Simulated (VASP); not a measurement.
# AgI (P6_3mc) in VASP: notebook

The runs below take AgI through single point, relaxation of cell and atoms, with PBEsol.

Everything below comes from runs of VASP 6.6.1. Logs are shortened: lines on timing, memory, paths and dates and some standing lists are left out, and cuts for length are marked.

## (1) The cell of the first run

Symmetry: P6_3mc, No. 186, hexagonal system. The conventional cell has a = 4.000 Å, b = 4.000 Å, c = 7.851 Å, α = 90.00°, β = 90.00°, γ = 120.00°. I (site symmetry 3m) has 4 Ag at 2.57 to 2.68 Å within 3.4 Å. Ag (site symmetry 3m) has 4 I at 2.57 to 2.68 Å within 3.4 Å.

## (2) Single point, PBEsol

The input, INCAR:

```
SYSTEM = AgI
PREC = Accurate
ENCUT = 500
EDIFF = 1E-6
ISMEAR = -1
SIGMA = 0.05
LREAL = .False.
LASPH = .True.
NELM = 120
ALGO = Normal
ISIF = 2
LWAVE = .False.
LCHARG = .False.
GGA = PS
NBANDS = 26
GGA_COMPAT = .False.
```

The input, KPOINTS:

```
regular mesh
0
Gamma
  7 7 4
  0 0 0
```

The input, POSCAR:

```
AgI
1.0
    4.0002034920      0.0000000000      0.0000000000
   -2.0001017460      3.4642778444      0.0000000000
    0.0000000000      0.0000000000      7.8512637137
I Ag
2 2
Direct
    0.3333333333      0.6666666667      0.4785451999
    0.6666666667      0.3333333333     -0.0214548001
    0.3333333333      0.6666666667      0.1514548001
    0.6666666667      0.3333333333      0.6514548001
```

Potentials or basis: VASP PAW PBE potentials, release 64 (I, Ag).

Started as:

```
> cat potpaw_PBE.64/I/POTCAR potpaw_PBE.64/Ag/POTCAR > POTCAR
> mpirun -np 1 vasp_std > vasp.out
```

OUTCAR:

```text
SYSTEM = AgI
   PREC = Accurate
   ENCUT = 500
   EDIFF = 1E-6
   ISMEAR = -1
   LREAL = .False.
   LASPH = .True.
   NELM = 120
   ISIF = 2
   GGA = PS

 ion  position               nearest neighbor table
   1  0.333  0.667  0.479-   3 2.57   4 2.68   4 2.68   4 2.68
   2  0.667  0.333  0.979-   4 2.57   3 2.68   3 2.68   3 2.68
   3  0.333  0.667  0.151-   1 2.57   2 2.68   2 2.68   2 2.68
   4  0.667  0.333  0.651-   2 2.57   1 2.68   1 2.68   1 2.68

  LATTYP: Found a hexagonal cell.
 ALAT       =     4.0002034920
 C/A-ratio  =     1.9627160792

  Lattice vectors:

 A1 = (   4.0002034920,   0.0000000000,   0.0000000000)
 A2 = (  -2.0001017460,   3.4642778444,   0.0000000000)
 A3 = (   0.0000000000,   0.0000000000,   7.8512637137)

Analysis of symmetry for initial positions (statically):
=====================================================================
 Subroutine PRICEL returns:
 Original cell was already a primitive cell.

 Routine SETGRP: Setting up the symmetry group for a
 hexagonal supercell.

 Subroutine GETGRP returns: Found 12 space group operations
 (whereof  6 operations were pure point group operations)
 out of a pool of 24 trial point group operations.

The static configuration has the point symmetry C_3v.
 The point group associated with its full space group is C_6v.

Analysis of symmetry for dynamics (positions and initial velocities):
=====================================================================
 Subroutine PRICEL returns:
 Original cell was already a primitive cell.

 Routine SETGRP: Setting up the symmetry group for a
 hexagonal supercell.

 Subroutine GETGRP returns: Found 12 space group operations
 (whereof  6 operations were pure point group operations)
 out of a pool of 24 trial point group operations.

The dynamic configuration has the point symmetry C_3v.
 The point group associated with its full space group is C_6v.

 Subroutine INISYM returns: Found 12 space group operations
 (whereof  6 operations are pure point group operations),
 and found     1 'primitive' translations

----------------------------------------------------------------------------------------

                                     Primitive cell

  volume of cell :     108.8014

  direct lattice vectors                    reciprocal lattice vectors
     4.000203492  0.000000000  0.000000000     0.249987282  0.144330225  0.000000000
    -2.000101746  3.464277844  0.000000000     0.000000000  0.288660450  0.000000000
     0.000000000  0.000000000  7.851263714     0.000000000  0.000000000  0.127368031

  length of vectors
     4.000203492  4.000203492  7.851263714     0.288660450  0.288660450  0.127368031

  position of ions in fractional coordinates (direct lattice)
     0.333333333  0.666666667  0.478545200
     0.666666667  0.333333333  0.978545200
     0.333333333  0.666666667  0.151454800
     0.666666667  0.333333333  0.651454800

  ion indices of the primitive-cell ions
   primitive index   ion index
                 1           1
                 2           2
                 3           3
                 4           4

----------------------------------------------------------------------------------------

 KPOINTS: regular mesh

Automatic generation of k-mesh.
 Grid dimensions read from file:
 generate k-points for:    7    7    4

 Generating k-lattice:

  Cartesian coordinates                     Fractional coordinates (reciprocal lattice)
     0.035712469  0.020618604  0.000000000     0.142857143  0.000000000  0.000000000
     0.000000000  0.041237207  0.000000000     0.000000000  0.142857143  0.000000000
     0.000000000  0.000000000  0.031842008     0.000000000  0.000000000  0.250000000

  Length of vectors
     0.041237207  0.041237207  0.031842008

  Shift w.r.t. Gamma in fractional coordinates (k-lattice)
     0.000000000  0.000000000  0.000000000

 Subroutine IBZKPT returns following result:
 ===========================================

 Found     24 irreducible k-points:

 Following reciprocal coordinates:
            Coordinates               Weight
  0.000000  0.000000  0.000000      1.000000
  0.142857  0.000000  0.000000      6.000000
  0.285714  0.000000  0.000000      6.000000
  0.428571  0.000000  0.000000      6.000000
  0.142857  0.142857  0.000000      6.000000
  0.285714  0.142857  0.000000     12.000000
[... 16 lines left out ...]
  0.428571  0.142857  0.500000      6.000000
  0.285714  0.285714  0.500000      6.000000
   k-points           NKPTS =     24   k-points in BZ     NKDIM =     24   number of bands    NBANDS=     26
   number of dos      NEDOS =    301   number of ions     NIONS =      4
   total plane-waves  NPLWV =  54000
   dimension x,y,z NGX =    30 NGY =   30 NGZ =   60
   dimension x,y,z NGXF=    60 NGYF=   60 NGZF=  120
   ions per type =               2   2
   NGX,Y,Z   is equivalent  to a cutoff of  12.47, 12.47, 12.70 a.u.
   NGXF,Y,Z  is equivalent  to a cutoff of  24.94, 24.94, 25.41 a.u.
 SYSTEM =  AgI
   PREC   = accura    normal or accurate (medium, high low for compatibility)
   ISTART =      0    job   : 0-new  1-cont  2-samecut
   ICHARG =      2    charge: 1-file 2-atom 10-const
   ISPIN  =      1    spin polarized calculation?
   LNONCOLLINEAR =      F non collinear calculations
   LSORBIT =      F    spin-orbit coupling
   LASPH  =      T    aspherical Exc in radial PAW
   ENCUT  =  500.0 eV  36.75 Ry    6.06 a.u.   7.29  7.29 14.31*2*pi/ulx,y,z
   NELM   =    120;   NELMIN=  2; NELMDL= -5     # of ELM steps
   EDIFF  = 0.1E-05   stopping-criterion for ELM
   LREAL  =      F    real-space projection
   EDIFFG = 0.1E-04   stopping-criterion for IOM
   NSW    =      0    number of steps for IOM
   IBRION =     -1    ionic relax: 0-MD 1-quasi-New 2-CG
   NFREE  =      0    steps in history (QN), initial steepest desc. (CG)
   ISIF   =      2    stress and relaxation
   ISYM   =      2    0-nonsym 1-usesym 2-fastsym
   POTIM  = 0.5000    time-step for ionic-motion
   TEBEG  =    0.0;   TEEND  =   0.0 temperature during run
   PSTRESS=    0.0 pullay stress
   NELECT =      36.0000    total number of electrons
   NUPDOWN=      -1.0000    fix difference up-down
   EMIN   =  10.00;   EMAX   =-10.00  energy-range for DOS
   EFERMI =   0.00;   METHOD = LEGACY
   ISMEAR =    -1;   SIGMA  =   0.05  broadening in eV -4-tet -1-fermi 0-gaus
   EFERMI_NEDOS =   21; number of points for ismear=-14 and -15
   IALGO  =     38    algorithm
   IMIX   =      4    mixing-type and parameters
     AMIX     =   0.40;   BMIX     =  1.00
     AMIX_MAG =   1.60;   BMIX_MAG =  1.00
  volume/ion in A,a.u.               =      27.20       183.56
  Fermi-wavevector in a.u.,A,eV,Ry     =   1.132307  2.139750 17.444291  1.282119
  Thomas-Fermi vector in A             =   2.269008
   LORBIT       =      0    0 simple, 1 ext, 2 COOP (PROOUT), +10 PAW based schemes
   GGA     = PS    functional components
   LHFCALC =     F    Hartree Fock is set to
   AEXX    =    0.0000 exact exchange contribution
   IVDW    =     0    specifies the selected vdW correction
   LEPSILON=     F    determine dielectric tensor
   LRPA    =     F    only Hartree local field effects (RPA)
 non-spin polarized calculation
  energy-cutoff  :      500.00
  volume of cell :      108.80
 maximum number of plane-waves:      2801
 NGX is ok and might be reduce to    30
   NGX = 15   NGY = 15   NGZ = 29

 number of electron      36.0000005 magnetization

 Free energy of the ion-electron system (eV)
  ---------------------------------------------------
  ext. energy  EPLUGINS =         0.00000000
  ---------------------------------------------------
  free energy    TOTEN  =       -10.17454314 eV

  energy without entropy =      -10.17454034  energy(sigma->0) =      -10.17454174

 E-fermi :   6.3404     XC(G=0):  -9.8074

 val. band max:        5.8777550722   @ k =   0.0000   0.0000   0.0000
 cond. band min:       6.7508542317   @ k =   0.0000   0.0000   0.0000
 fundamental gap:      0.8730991595
 Fermi energy:         6.3403624930

 k-point     1 :       0.0000    0.0000    0.0000
  band No.  band energies     occupation
      1      -8.3654      2.00000
      2      -7.9530      2.00000
      3      -0.3219      2.00000
      4      -0.1236      2.00000
      5       0.5779      2.00000
      6       0.5779      2.00000
[... 18 lines left out ...]
     25      12.9159      0.00000
     26      12.9159      0.00000

 k-point     2 :       0.1429    0.0000    0.0000
  band No.  band energies     occupation
      1      -8.2582      2.00000
      2      -7.8762      2.00000
      3      -0.1765      2.00000
      4      -0.0870      2.00000
      5       0.4796      2.00000
      6       0.5664      2.00000
[... 18 lines left out ...]
     25      12.6529      0.00000
     26      13.3290      0.00000

 k-point     3 :       0.2857    0.0000    0.0000
  band No.  band energies     occupation
      1      -7.9923      2.00000
      2      -7.7002      2.00000
      3      -0.1248      2.00000
      4       0.0880      2.00000
      5       0.3361      2.00000
      6       0.5178      2.00000
[... 18 lines left out ...]
     25      13.2961      0.00000
     26      14.2645      0.00000

 k-point     4 :       0.4286    0.0000    0.0000
  band No.  band energies     occupation
      1      -7.7371      2.00000
      2      -7.5671      2.00000
      3      -0.2289      2.00000
      4      -0.0260      2.00000
      5       0.2346      2.00000
      6       0.4625      2.00000
[... 18 lines left out ...]
     25      12.8286      0.00000
     26      14.8122      0.00000
[... 496 lines left out ...]
      1      -7.6998      2.00000
      2      -7.6998      2.00000
      3      -0.1281      2.00000
      4      -0.1281      2.00000
      5       0.4154      2.00000
      6       0.4154      2.00000
[... 18 lines left out ...]
     25      13.4854      0.00000
     26      13.4854      0.00000

 k-point    23 :       0.4286    0.1429    0.5000
  band No.  band energies     occupation
      1      -7.5970      2.00000
      2      -7.5970      2.00000
      3      -0.1516      2.00000
      4      -0.1516      2.00000
      5       0.3293      2.00000
      6       0.3293      2.00000
[... 18 lines left out ...]
     25      14.2079      0.00000
     26      14.2079      0.00000

 k-point    24 :       0.2857    0.2857    0.5000
  band No.  band energies     occupation
      1      -7.5736      2.00000
      2      -7.5736      2.00000
      3      -0.0460      2.00000
      4      -0.0460      2.00000
      5       0.2404      2.00000
      6       0.2404      2.00000
[... 18 lines left out ...]
     25      13.9307      0.00000
     26      13.9307      0.00000

------------------------ aborting loop because EDIFF is reached ----------------------------------------

  FORCE on cell =-STRESS in cart. coord.  units (eV):
  Direction    XX          YY          ZZ          XY          YZ          ZX
  --------------------------------------------------------------------------------------
  -------------------------------------------------------------------------------------
  Total        6.7344680      6.7344680      6.6764914      0.0000000      0.0000000      0.0000000
  in kB       99.1698164     99.1698164     98.3160704      0.0000000      0.0000000      0.0000000
  external PRESSURE =      98.8852344 kB  Pullay stress =       0.0000000 kB

 VOLUME and BASIS-vectors are now :
 -----------------------------------------------------------------------------
  energy-cutoff  :      500.00
  volume of cell :      108.80
      direct lattice vectors                 reciprocal lattice vectors
     4.000203492  0.000000000  0.000000000     0.249987282  0.144330225  0.000000000
    -2.000101746  3.464277844  0.000000000     0.000000000  0.288660450  0.000000000
     0.000000000  0.000000000  7.851263714     0.000000000  0.000000000  0.127368031

 POSITION                                       TOTAL-FORCE (eV/Angst)
 -----------------------------------------------------------------------------------
     -0.00000      2.30952      3.75718        -0.000000      0.000000     -0.003099
      2.00010      1.15476      7.68282         0.000000      0.000000     -0.003099
     -0.00000      2.30952      1.18911         0.000000     -0.000000      0.003099
      2.00010      1.15476      5.11474        -0.000000      0.000000      0.003099
 -----------------------------------------------------------------------------------
    total drift:                               -0.000000     -0.000000      0.000444

  FREE ENERGIE OF THE ION-ELECTRON SYSTEM (eV)
  ---------------------------------------------------
  free  energy   TOTEN  =       -10.1745431442 eV

  energy  without entropy=      -10.1745403390  energy(sigma->0) =      -10.17454174
```

Wall time 97 s (1 thread of AMD EPYC 7R43 (Zen 3), shared host); peak memory 0.21 GiB.

Results:

```
Free energy            : -10.1745 eV
Pressure               : 9.9 GPa
Largest force          : 0.003 eV/Å
Band gap on the k mesh : 0.87 eV
```

Forces in eV/Å, atoms in the order of the input:
```
I    0.000  0.000 -0.003
I    0.000  0.000 -0.003
Ag   0.000  0.000  0.003
Ag   0.000  0.000  0.003
```

Caveat: the cell stands under pressure; the PAW data sets were made with another functional, which shifts forces and pressure a little; spin-orbit coupling is left out, which moves the levels of the heavy elements.

## (3) Single point, PBEsol

This run uses another cell than the first one, of 30.09 Å³/atom.

INCAR is that of step 2.

The input, KPOINTS:

```
Automatic mesh
0
Gamma
  7 7 4
  0 0 0
```

The input, POSCAR:

```
AgI
1.0
    4.3787406135      0.0000000000      0.0000000000
   -2.1893703067      3.7921006078      0.0000000000
    0.0000000000      0.0000000000      7.2493938166
I Ag
2 2
Direct
    0.3333333333      0.6666666667      0.5004192137
    0.6666666667      0.3333333333      0.0004192137
    0.3333333333      0.6666666667      0.1295807863
    0.6666666667      0.3333333333      0.6295807863
```

Potentials or basis: VASP PAW PBE potentials, release 64 (I, Ag).

Started as:

```
> cat potpaw_PBE.64/I/POTCAR potpaw_PBE.64/Ag/POTCAR > POTCAR
> mpirun -np 1 vasp_std > vasp.out
```

It took 77 s on 1 thread of AMD EPYC 7R43 (Zen 3), shared host; peak memory 0.23 GiB.

The run converged. Its results:

```yaml
Free_energy: -10.7217 eV
Pressure: 4.9 GPa
Band_gap_on_the_k_mesh: 1.23 eV
```

Forces in eV/Å, atoms in the order of the input:
```
I    0.000  0.000 -0.003
I    0.000  0.000 -0.003
Ag   0.000  0.000  0.003
Ag   0.000  0.000  0.003
```

Levels at points of the mesh, in eV from the valence-band top:
| k point | band 15 | band 16 | band 17 | band 18 | band 19 | band 20 | band 21 | band 22 |
| --- | --- | --- | --- | --- | --- | --- | --- | --- |
| (0.00, 0.00, 0.00) | -0.93 | -0.10 | 0.00 | 0.00 | 1.23 | 2.51 | 5.46 | 5.48 |
| (0.00, 0.00, 0.50) | -0.49 | -0.49 | -0.49 | -0.49 | 2.59 | 2.59 | 5.50 | 5.50 |

Caveat: the cell stands under pressure; the PAW data sets were made with another functional, which shifts forces and pressure a little; spin-orbit coupling is left out, which moves the levels of the heavy elements. PBEsol gaps usually lie below the measured ones, often by a third to a half.

(Part 1 of 2 ends here.)
